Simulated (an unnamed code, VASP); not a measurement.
**K2MnOsC6N6: VASP beside the unnamed code**

```
K Mn Os C N
1.0
     0.00000    5.13303    5.13303
     5.13303    0.00000    5.13303
     5.13303    5.13303    0.00000
K Mn Os C N
2 1 1 6 6
Direct
  0.25000 0.25000 0.25000
  0.75000 0.75000 0.75000
  0.50000 0.50000 0.50000
  0.00000 0.00000 0.00000
  0.80298 0.19702 0.19702
  0.19702 0.80298 0.19702
  0.19702 0.19702 0.80298
  0.19702 0.80298 0.80298
  0.80298 0.19702 0.80298
  0.80298 0.80298 0.19702
  0.68810 0.31190 0.31190
  0.31190 0.68810 0.31190
  0.31190 0.31190 0.68810
  0.31190 0.68810 0.68810
  0.68810 0.31190 0.68810
  0.68810 0.68810 0.31190
```

Alike in both runs: functional PBE; k mesh 4 × 4 × 4; occupations gaussian, width 0.1 eV; collinear spin.

The unnamed code relaxed the structure, and its values are those at the end. VASP's run is a single point on that final structure, the one shown.

```csv
,VASP,unnamed code
version,VASP 6.6.1,unnamed code
potentials or method,"VASP PAW PBE potentials, release 64 (K_sv, Mn_pv, Os, C, N)","scalar-relativistic, plane waves, PAW"
plane-wave cutoff (eV),600,420
valence electrons in the cell,93,103
```

The unnamed code gave:

| Item | Value |
| --- | --- |
| gap on the k mesh at the Fermi level (eV) | none |
| pressure (GPa) | 0.1 |
| rms of the force components (eV/Å) | 0.002 |
| net moment per atom (μB) | 0.06 |
| size of the moment on the site where the two differ most (μB) | 0.79 |

Q: Estimate VASP's values.

A: gap on the k mesh at the Fermi level (eV): none; pressure (GPa): 0.6; rms of the force components (eV/Å): 0.121; net moment per atom (μB): 0.06; size of the moment on the site where the two differ most (μB): 0.91.

Site moments also hang on the region over which each program counts them. A gap of «none» marks a metal or a gap that the smearing closes. VASP's potentials hold 93 valence electrons a cell and the unnamed code's 103, so a difference there can come from the potentials and not from the codes.

Neither program's run includes spin-orbit coupling. Noted on VASP's run: the standard files for N, O and F lose accuracy on very short bonds.

Cost of the runs:

- unnamed code: 61 s of wall time on 1 thread of an Intel Xeon 6975P-C (Granite Rapids), started by `dft run input.yaml --threads 1 --pin off --max-ram 2560MiB --backend cpu --events-out ev --progress --plain --runs-dir out`.

Each time is that of a single run on a shared host, so it is rough. The unnamed code's time covers its whole relaxation, of 5 steps. The unnamed code was a development build. These times show the scale of the cost.
